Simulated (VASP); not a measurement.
# Mg5Zn3O8 (P1) in VASP: single point with HSE06

Aim: the single point of Mg5Zn3O8 with HSE06.

All numbers are computed with VASP 6.6.1; they aren't measurements. Logs are shortened: lines on timing, memory, paths and dates and some standing lists are left out, and cuts for length are marked.

## (1) The cell of the first run

The typed cell holds 96 atoms: a = 9.785 Å, b = 11.316 Å, c = 10.276 Å, α = 90.00°, β = 90.00°, γ = 90.00°.

## (2) Single point, HSE06

Input file POSCAR:

```
Mg5Zn3O8
1.0
    9.7849870000      0.0000000000      0.0000000000
    0.0000000000     11.3156140000      0.0000000000
    0.0000000000      0.0000000000     10.2755550000
Mg Zn O
30 18 48
Direct
    0.1676270000      0.0837710000      0.2480790000
    0.1695020000      0.0831250000      0.7481660000
    0.9999540000      0.3321320000      0.2492150000
    0.9991830000      0.3318920000      0.7490180000
    0.1678680000      0.5833650000      0.2490940000
    0.1672730000      0.5826750000      0.7491970000
    0.9996980000      0.8338320000      0.2489630000
    0.0006290000      0.8324400000      0.7492390000
    0.8323920000      0.0836320000      0.2459810000
    0.4999750000      0.5820080000      0.2460490000
    0.3339030000      0.8340200000      0.2459830000
    0.8320500000      0.5834030000      0.2489320000
    0.8325930000      0.5831040000      0.7492810000
    0.6662610000      0.8342360000      0.2458620000
    0.9989350000      0.1669220000      0.4986560000
    0.0007190000      0.1683670000      0.9983390000
    0.1676750000      0.4159730000      0.4978970000
    0.1677890000      0.4160210000      0.9981310000
    0.9998380000      0.6669090000      0.4984130000
    0.0000490000      0.6666010000      0.9993410000
    0.3352310000      0.6660340000      0.4987290000
    0.3335770000      0.6652880000      0.9974160000
    0.1692030000      0.9165640000      0.4986200000
    0.1673190000      0.9176190000      0.9985500000
    0.8319810000      0.4162420000      0.4975750000
    0.8321640000      0.4159740000      0.9982740000
    0.6648620000      0.6664450000      0.4985370000
    0.6663230000      0.6652500000      0.9975300000
    0.8305600000      0.9179060000      0.4990590000
    0.8325570000      0.9172420000      0.9970330000
    0.5001240000      0.0842280000      0.2455570000
    0.5012490000      0.0840140000      0.7450590000
    0.3339920000      0.3327800000      0.2464170000
    0.3340090000      0.3334470000      0.7459720000
    0.8340480000      0.0834220000      0.7494560000
    0.6658460000      0.3326640000      0.2464620000
    0.6668530000      0.3333170000      0.7459040000
    0.5002470000      0.5836270000      0.7496700000
    0.3339690000      0.8335690000      0.7495190000
    0.6652550000      0.8340650000      0.7497040000
    0.3342070000      0.1661670000      0.4961540000
    0.3339870000      0.1661280000      0.9964580000
    0.6670340000      0.1655890000      0.4955710000
    0.6652170000      0.1666580000      0.9957460000
    0.5000440000      0.4163230000      0.4955080000
    0.4998590000      0.4135420000      0.9956520000
    0.4999390000      0.9146650000      0.4955520000
    0.4998630000      0.9170420000      0.9969980000
    0.0003540000      0.1663890000      0.1914780000
    0.0016510000      0.1657030000      0.6918540000
    0.3334440000      0.1667810000      0.1894730000
    0.3346720000      0.1671050000      0.6893330000
    0.1660750000      0.4167050000      0.1916070000
    0.1657280000      0.4162840000      0.6913180000
    0.0000000000      0.6664210000      0.1933470000
    0.9999960000      0.6659350000      0.6924540000
    0.6662930000      0.1669780000      0.1888230000
    0.6682370000      0.1665710000      0.6891560000
    0.4999710000      0.4158890000      0.1889480000
    0.5003930000      0.4175630000      0.6893250000
    0.3337980000      0.6668040000      0.1906740000
    0.3335840000      0.6667370000      0.6920710000
    0.1665260000      0.9171480000      0.1918320000
    0.1669760000      0.9165860000      0.6919870000
    0.8337810000      0.4166690000      0.1916550000
    0.8340320000      0.4169740000      0.6908840000
    0.6660910000      0.6669010000      0.1907410000
    0.6665360000      0.6672440000      0.6918850000
    0.4999630000      0.9176900000      0.1899980000
    0.4997670000      0.9168470000      0.6895290000
    0.8333890000      0.9169080000      0.1904120000
    0.8333670000      0.9163910000      0.6925760000
    0.1659550000      0.0831420000      0.4414580000
    0.1660930000      0.0834660000      0.9409100000
    0.9997760000      0.3334340000      0.4424360000
    0.9999600000      0.3341420000      0.9420070000
    0.5002230000      0.0819580000      0.4393230000
    0.4998420000      0.0826590000      0.9381250000
    0.3336480000      0.3325600000      0.4397450000
    0.3330120000      0.3321510000      0.9391580000
    0.1673980000      0.5832730000      0.4428520000
    0.1665030000      0.5827840000      0.9422940000
    0.9995250000      0.8345700000      0.4433610000
    0.0002380000      0.8335520000      0.9425060000
    0.8338470000      0.0831050000      0.4386790000
    0.8340640000      0.0840200000      0.9430330000
    0.6662170000      0.3322670000      0.4398200000
    0.6668150000      0.3324830000      0.9388540000
    0.5000910000      0.5827220000      0.4386960000
    0.4999540000      0.5815070000      0.9428560000
    0.3332800000      0.8316960000      0.4388400000
    0.3330830000      0.8324450000      0.9431770000
    0.8323860000      0.5833920000      0.4425840000
    0.8334410000      0.5828110000      0.9424000000
    0.6669510000      0.8322030000      0.4388810000
    0.6664300000      0.8322830000      0.9430000000
```

Input file INCAR.step1:

```
SYSTEM = Mg5Zn3O8
PREC = Accurate ; ENCUT = 520
EDIFF = 1E-5 ; ISMEAR = -1
SIGMA = 0.05 ; LREAL = Auto
LASPH = .TRUE. ; NELM = 120
ALGO = Normal ; ISIF = 2
LWAVE = .TRUE. ; LCHARG = .FALSE.
GGA = PE ; ISYM = -1
NBANDS = 336 ; GGA_COMPAT = .FALSE.
KPAR = 1
```

Input file INCAR.step2:

```
SYSTEM = Mg5Zn3O8
PREC = Accurate ; ENCUT = 520
EDIFF = 1E-6 ; ISMEAR = -1
SIGMA = 0.05 ; LREAL = Auto
LASPH = .TRUE. ; NELM = 120
ALGO = Normal ; ISIF = 2
LWAVE = .FALSE. ; LCHARG = .FALSE.
GGA = PE ; LHFCALC = .TRUE.
HFSCREEN = 0.2079 ; PRECFOCK = Fast
ISTART = 1 ; ISYM = -1
NBANDS = 336 ; GGA_COMPAT = .FALSE.
KPAR = 1
```

Input file KPOINTS:

```
explicit points
1
Reciprocal
  0.25000000   0.25000000   0.25000000 1
```

Potentials or basis: VASP PAW PBE potentials, release 64 (Mg, Zn, O).

Started as:

```
cat potpaw_PBE.64/Mg/POTCAR potpaw_PBE.64/Zn/POTCAR potpaw_PBE.64/O/POTCAR > POTCAR
cp INCAR.step1 INCAR
mpirun -np 4 vasp_std > vasp.out
cp INCAR.step2 INCAR
mpirun -np 4 vasp_std > vasp.out
```

OUTCAR:

```text
SYSTEM = Mg5Zn3O8
   PREC = Accurate
   ENCUT = 520
   EDIFF = 1E-6
   ISMEAR = -1
   LREAL = Auto
   LASPH = .TRUE.
   NELM = 120
   ISIF = 2
   GGA = PE
   LHFCALC = .TRUE.
   HFSCREEN = 0.2079
   PRECFOCK = Fast
   ISTART = 1
   ISYM = -1

 ion  position               nearest neighbor table
   1  0.168  0.084  0.248-  51 1.97  63 1.97  49 1.97  73 1.99  41 3.17  24 3.18  16 3.19  42 3.19
                            23 3.19  15 3.20  31 3.25  33 3.25   3 3.25  11 3.26   7 3.27   9 3.28
   2  0.170  0.083  0.748-  52 1.97  64 1.97  50 1.98  74 1.98  42 3.16  24 3.18  23 3.18  41 3.19
                            15 3.20  16 3.20  32 3.25  39 3.25  34 3.26   4 3.27  35 3.28   8 3.28
   3  1.000  0.332  0.249-  49 1.97  53 1.98  65 1.98  75 1.99  15 3.17  16 3.17  25 3.18  17 3.18
                            26 3.20  18 3.20   1 3.25   9 3.26  33 3.27  36 3.27   5 3.28  12 3.28
   4  0.999  0.332  0.749-  50 1.97  66 1.97  54 1.98  76 1.98  16 3.16  15 3.18  26 3.18  18 3.19
                            25 3.20  17 3.21  35 3.24  37 3.25   2 3.27  34 3.28  13 3.28   6 3.28
   5  0.168  0.583  0.249-  61 1.97  53 1.98  55 1.98  81 1.99  17 3.18  21 3.18  19 3.19  20 3.19
                            22 3.19  18 3.20  10 3.25  33 3.27  11 3.27   7 3.28   3 3.28  12 3.29
   6  0.167  0.583  0.749-  62 1.97  54 1.97  56 1.98  82 1.98  22 3.17  18 3.18  20 3.19  21 3.20
                            17 3.20  19 3.20  38 3.26  34 3.26   8 3.26  39 3.27  13 3.27   4 3.28
   7  1.000  0.834  0.249-  71 1.97  63 1.97  55 1.98  83 2.00  19 3.18  20 3.19  23 3.20  24 3.20
                            29 3.20  30 3.20  14 3.26   9 3.27  11 3.27   1 3.27  12 3.27   5 3.28
   8  0.001  0.832  0.749-  56 1.97  64 1.98  72 1.98  84 1.99  30 3.18  20 3.18  19 3.19  24 3.19
                            23 3.20  29 3.21  39 3.26   6 3.26  13 3.27  35 3.27  40 3.28   2 3.28
   9  0.832  0.084  0.246-  57 1.97  71 1.97  49 1.97  85 1.98  43 3.17  30 3.18  16 3.18  44 3.19
[... 30 lines left out ...]
                             8 3.19   7 3.20  42 3.25  48 3.25  16 3.27  30 3.28  20 3.28  22 3.29
  25  0.832  0.416  0.498-  87 1.97  75 1.97  93 1.97  66 1.99  37 3.16  12 3.18   3 3.18  36 3.19
                            13 3.20   4 3.20  45 3.25  15 3.26  43 3.26  27 3.27  19 3.28  17 3.28
  26  0.832  0.416  0.998-  88 1.97  76 1.97  94 1.97  65 1.99  36 3.17  13 3.18   4 3.18  37 3.20
                            12 3.20   3 3.20  16 3.25  46 3.25  28 3.25  44 3.26  20 3.28  18 3.28
  27  0.665  0.666  0.499-  89 1.97  95 1.97  93 1.98  68 1.99  38 3.18  12 3.18  13 3.20  10 3.20
                            40 3.20  14 3.22  21 3.23  47 3.24  45 3.26  25 3.27  29 3.27  19 3.28
  28  0.666  0.665  0.998-  90 1.97  94 1.97  96 1.97  67 1.99  38 3.16  13 3.17  10 3.17  40 3.18
                            12 3.19  14 3.19  26 3.25  22 3.26  20 3.27  46 3.28  48 3.28  30 3.28
  29  0.831  0.918  0.499-  85 1.97  95 1.97  83 1.99  72 1.99  35 3.18  40 3.19   7 3.20  14 3.20
                             9 3.21   8 3.21  43 3.23  47 3.24  15 3.26  27 3.27  19 3.29  23 3.31
  30  0.833  0.917  0.997-  86 1.97  96 1.97  84 1.98  71 1.99  35 3.16  40 3.17  14 3.17   9 3.18
                             8 3.18   7 3.20  48 3.26  44 3.26  24 3.28  20 3.28  28 3.28  16 3.28
  31  0.500  0.084  0.246-  57 1.96  51 1.97  69 1.97  77 1.99   9 3.25   1 3.25  14 3.26  11 3.27

  32  0.501  0.084  0.745-  52 1.97  58 1.97  70 1.98  78 1.98   2 3.25
  33  0.334  0.333  0.246-  51 1.97  59 1.97  53 1.98  79 1.99  18 3.17  17 3.20   1 3.25  10 3.25
                             5 3.27   3 3.27
  34  0.334  0.333  0.746-  52 1.97  60 1.97  54 1.98  80 1.99  17 3.17  18 3.20   2 3.26   6 3.26
                             4 3.28
  35  0.834  0.083  0.749-  58 1.98  50 1.98  72 1.98  86 1.99  30 3.16  16 3.18  29 3.18  15 3.18
                             4 3.24   8 3.27   2 3.28
  36  0.666  0.333  0.246-  57 1.97  59 1.97  65 1.98  87 1.99  26 3.17  25 3.19  10 3.26   9 3.26
                             3 3.27  12 3.27
  37  0.667  0.333  0.746-  66 1.97  60 1.97  58 1.97  88 1.98  25 3.16  26 3.20   4 3.25  13 3.26
[... 69 lines left out ...]
  95  0.667  0.832  0.439-  47 1.97  29 1.97  27 1.97  14 1.98
  96  0.666  0.832  0.943-  30 1.97  48 1.97  28 1.97  40 1.99

IMPORTANT INFORMATION: All symmetrisations will be switched off!
[... 256 lines left out ...]
   EFERMI =   0.00;   METHOD = LEGACY
   ISMEAR =    -1;   SIGMA  =   0.05  broadening in eV -4-tet -1-fermi 0-gaus
   EFERMI_NEDOS =   21; number of points for ismear=-14 and -15
   IALGO  =     38    algorithm
   IMIX   =      1    mixing-type and parameters
     AMIX     =   0.40;   BMIX     =  1.00
     AMIX_MAG =   1.60;   BMIX_MAG =  1.00
  volume/ion in A,a.u.               =      11.85        79.98
  Fermi-wavevector in a.u.,A,eV,Ry     =   1.295647  2.448418 22.840110  1.678701
  Thomas-Fermi vector in A             =   2.427153
   LORBIT       =      0    0 simple, 1 ext, 2 COOP (PROOUT), +10 PAW based schemes
   GGA     = PE    functional components
   LHFCALC =     T    Hartree Fock is set to
   PRECFOCK=fast      Normal, Fast or Accurate (Low or Medium for compatibility)
   ENCUT4O =  -1.0   cutoff for four orbital integrals eV
   NKREDX  =     1    reduce k-point grid by
   NKREDY  =     1    reduce k-point grid by
   NKREDZ  =     1    reduce k-point grid by
   AEXX    =    0.2500 exact exchange contribution
   HFSCREEN=    0.2079 screening length (either q_TF or 0.3 A-1)
   HFSCREENC=   0.2079 screening length for correlation (either q_TF or 0.3 A-1)
   ENCUTFOCK=  -1.0 apply spherical cutoff to Coloumb kernel
   IVDW    =     0    specifies the selected vdW correction
   LEPSILON=     F    determine dielectric tensor
   LRPA    =     F    only Hartree local field effects (RPA)
 non-spin polarized calculation
  energy-cutoff  :      520.00
  volume of cell :     1137.74
 maximum number of plane-waves:     30623
 NGX is ok and might be reduce to    72

 number of electron     564.0000022 magnetization

 Free energy of the ion-electron system (eV)
  ---------------------------------------------------
  ext. energy  EPLUGINS =         0.00000000
  ---------------------------------------------------
  free energy    TOTEN  =      -625.41085268 eV

  energy without entropy =     -625.41085268  energy(sigma->0) =     -625.41085268

 E-fermi :   1.3674     XC(G=0):  -8.3578

 val. band max:        0.0637212568   @ k =   0.2500   0.2500   0.2500
 cond. band min:       4.5859582280   @ k =   0.2500   0.2500   0.2500
 fundamental gap:      4.5222369712
 Fermi energy:         1.3673563710

 k-point     1 :       0.2500    0.2500    0.2500
  band No.  band energies     occupation
      1     -18.6106      2.00000
      2     -18.4250      2.00000
      3     -18.3977      2.00000
      4     -18.2883      2.00000
      5     -18.2300      2.00000
      6     -18.2095      2.00000
[... 286 lines left out ...]
    293       7.7126      0.00000
    294       7.8924      0.00000
 [bands above 294 left out]

------------------------ aborting loop because EDIFF is reached ----------------------------------------

  FORCE on cell =-STRESS in cart. coord.  units (eV):
  Direction    XX          YY          ZZ          XY          YZ          ZX
  --------------------------------------------------------------------------------------
  -------------------------------------------------------------------------------------
  Total        3.3124588      3.5463327      3.3660265     -0.0876787     -0.0712071     -0.0649158
  in kB        4.6646322      4.9939753      4.7400667     -0.1234698     -0.1002745     -0.0914149
  external PRESSURE =       4.7995580 kB  Pullay stress =       0.0000000 kB

 VOLUME and BASIS-vectors are now :
 -----------------------------------------------------------------------------
  energy-cutoff  :      520.00
  volume of cell :     1137.74
      direct lattice vectors                 reciprocal lattice vectors
     9.784987000  0.000000000  0.000000000     0.102197376  0.000000000  0.000000000
     0.000000000 11.315614000  0.000000000     0.000000000  0.088373463  0.000000000
     0.000000000  0.000000000 10.275555000     0.000000000  0.000000000  0.097318344

 POSITION                                       TOTAL-FORCE (eV/Angst)
 -----------------------------------------------------------------------------------
      1.64023      0.94792      2.54915        -0.029954     -0.018835      0.010069
      1.65857      0.94061      7.68782        -0.040371      0.001858     -0.012668
      9.78454      3.75828      2.56082        -0.000438      0.028939     -0.008382
      9.77699      3.75556      7.69658         0.024992      0.035200     -0.022161
      1.64259      6.60113      2.55958        -0.019620      0.005152      0.001511
      1.63676      6.59333      7.69841        -0.029962     -0.002657     -0.021661
[... 88 lines left out ...]
      6.52611      9.41689      4.50975         0.159533     -0.079713     -0.044492
      6.52101      9.41779      9.68985         0.174338     -0.091464      0.110731
 -----------------------------------------------------------------------------------
    total drift:                                0.004767     -0.000815      0.173714

  FREE ENERGIE OF THE ION-ELECTRON SYSTEM (eV)
  ---------------------------------------------------
  free  energy   TOTEN  =      -625.4108526843 eV

  energy  without entropy=     -625.4108526843  energy(sigma->0) =     -625.41085268
```

It took 21 min on 4 MPI ranks of Intel Xeon 6975P-C (Granite Rapids), shared host; peak memory 1 GiB.

Results:

```yaml
Free_energy: -625.4109 eV
Pressure: 0.5 GPa
Largest_force: 0.241 eV/Å
Band_gap_on_the_k_mesh: 4.52 eV
```

Forces on the atoms (eV/Å):
```
Mg  -0.030 -0.019  0.010
Mg  -0.040  0.002 -0.013
Mg   0.000  0.029 -0.008
Mg   0.025  0.035 -0.022
Mg  -0.020  0.005  0.002
Mg  -0.030 -0.003 -0.022
Mg  -0.002  0.000  0.014
Mg  -0.008  0.005 -0.019
Mg   0.029 -0.020  0.004
Mg   0.001  0.033  0.000
Mg  -0.013 -0.031  0.012
Mg   0.019  0.005  0.003
Mg   0.029  0.000 -0.023
Mg   0.014 -0.030  0.013
Mg   0.026 -0.021 -0.013
Mg  -0.008 -0.033  0.012
Mg  -0.027  0.017  0.012
Mg  -0.028  0.016  0.009
Mg  -0.003  0.007  0.009
Mg  -0.001  0.002  0.014
Mg  -0.043  0.002 -0.025
Mg  -0.012  0.017  0.042
Mg  -0.065 -0.008 -0.015
Mg  -0.031 -0.021  0.015
Mg   0.026  0.021  0.010
Mg   0.027  0.017  0.010
Mg   0.043  0.004 -0.023
Mg   0.010  0.016  0.043
Mg   0.065 -0.038 -0.022
Mg   0.032 -0.016  0.041
Zn   0.000 -0.020  0.024
Zn  -0.002 -0.012 -0.010
Zn  -0.024  0.018  0.002
Zn  -0.016  0.008 -0.012
Zn   0.012 -0.006 -0.014
Zn   0.026  0.018  0.002
Zn   0.006  0.004 -0.017
Zn   0.000 -0.014 -0.020
Zn  -0.011 -0.002 -0.015
Zn   0.024 -0.009 -0.023
Zn  -0.016 -0.008 -0.005
Zn  -0.019 -0.006 -0.009
Zn  -0.006  0.003  0.002
Zn   0.025 -0.013  0.004
Zn   0.000  0.005  0.016
Zn   0.000  0.034  0.014
Zn  -0.001  0.017  0.000
Zn   0.001 -0.013  0.011
O    0.006  0.020 -0.006
O    0.149  0.106 -0.061
O   -0.190 -0.107  0.072
O   -0.192 -0.115  0.076
O   -0.138  0.084 -0.066
O   -0.140  0.090 -0.060
O    0.001  0.010 -0.014
O    0.003  0.015  0.006
O    0.186 -0.106  0.071
O    0.010  0.001  0.010
O   -0.001  0.207  0.072
O    0.002  0.008  0.012
O   -0.008 -0.013 -0.012
O   -0.167 -0.099 -0.127
O    0.015  0.009 -0.016
O   -0.141  0.094 -0.063
O    0.138  0.084 -0.063
O    0.143  0.083 -0.058
O    0.008 -0.014 -0.014
O    0.162 -0.101 -0.124
O    0.000 -0.200  0.127
O   -0.001 -0.004  0.009
O   -0.014  0.004 -0.008
O    0.147 -0.089 -0.126
O   -0.133 -0.089 -0.067
O   -0.138 -0.093 -0.068
O   -0.003 -0.014 -0.014
O   -0.003 -0.021 -0.009
O    0.001 -0.006  0.005
O    0.000  0.001  0.015
O   -0.190  0.113  0.071
O   -0.189  0.109  0.079
O    0.009 -0.012 -0.014
O    0.018 -0.005 -0.016
O    0.006 -0.016 -0.012
O   -0.002 -0.008 -0.013
O    0.148 -0.090 -0.047
O    0.154 -0.099  0.112
O    0.193  0.112  0.072
O    0.191  0.110  0.077
O    0.000  0.193 -0.046
O    0.000  0.209  0.120
O   -0.162 -0.081 -0.045
O   -0.171 -0.094  0.112
O   -0.008 -0.011 -0.013
O   -0.017 -0.004 -0.018
O    0.160 -0.080 -0.044
O    0.174 -0.091  0.111
```

Caveat: the PAW data sets were made with another functional, which shifts forces and pressure a little; a shifted mesh leaves out Γ, where band edges can lie. A k mesh can miss the band edges.
